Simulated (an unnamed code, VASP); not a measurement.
**AlCo3 in VASP and in the unnamed code**

```
Al Co
1.0
     3.53066    0.03546   -0.01284
     0.03546    3.60128    0.01273
    -0.01284    0.01273    3.62041
Al Co
1 3
Direct
  0.97371 0.96850 0.99629
  0.54965 0.48597 0.02763
  0.51568 0.01614 0.50631
  0.00712 0.48890 0.50753
```

Change from the starting cell: kmesh displaced: [6, 6, 6] Gamma-centred.

Alike in both runs: task single point; functional PBEsol; k mesh 6 × 6 × 6; occupations gaussian, width 0.1 eV; collinear spin.

```csv
,VASP,unnamed code
version,VASP 6.6.1,unnamed code
potentials or method,"VASP PAW PBE potentials, release 64 (Al, Co)","scalar-relativistic, plane waves, PAW"
plane-wave cutoff (eV),520,420
valence electrons in the cell,30,54
```

|  | VASP | unnamed code | unnamed code less VASP |
| --- | --- | --- | --- |
| gap on the k mesh at the Fermi level (eV) | none | none | - |
| pressure (GPa) | -5.4 | -5.2 | +0.20 |
| traceless stress, the component that is largest in VASP (GPa) | 1.47 | 1.43 | -0.042 |
| rms of the force components (eV/Å) | 0.750 | 0.752 | +0.0024 |
| net moment per atom (μB) | 0.95 | 0.95 | +0.005 |
| size of the moment on the site where the two differ most (μB) | 1.37 | 1.40 | +0.025 |

VASP's potentials were made for PBE, not for PBEsol. Site moments also hang on the region over which each program counts them. Atom by atom the forces differ by 0.007 eV/Å (rms over components). A gap of «none» marks a metal or a gap that the smearing closes. With one functional, cell and mesh, what is left measures potentials, basis and numerics. VASP's potentials hold 30 valence electrons a cell and the unnamed code's 54, so a difference there can come from the potentials and not from the codes.

Cost of the runs:

- unnamed code: 35 s of wall time on 1 thread of an Intel Xeon 6975P-C (Granite Rapids), started by `dft run input.yaml --threads 1 --pin off --max-ram 2560MiB --backend cpu --events-out ev --progress --plain --runs-dir out`.

Each time is that of a single run on a host shared with other jobs, which can slow it. A run may also have computed things that aren't shown. The unnamed code was a development build.
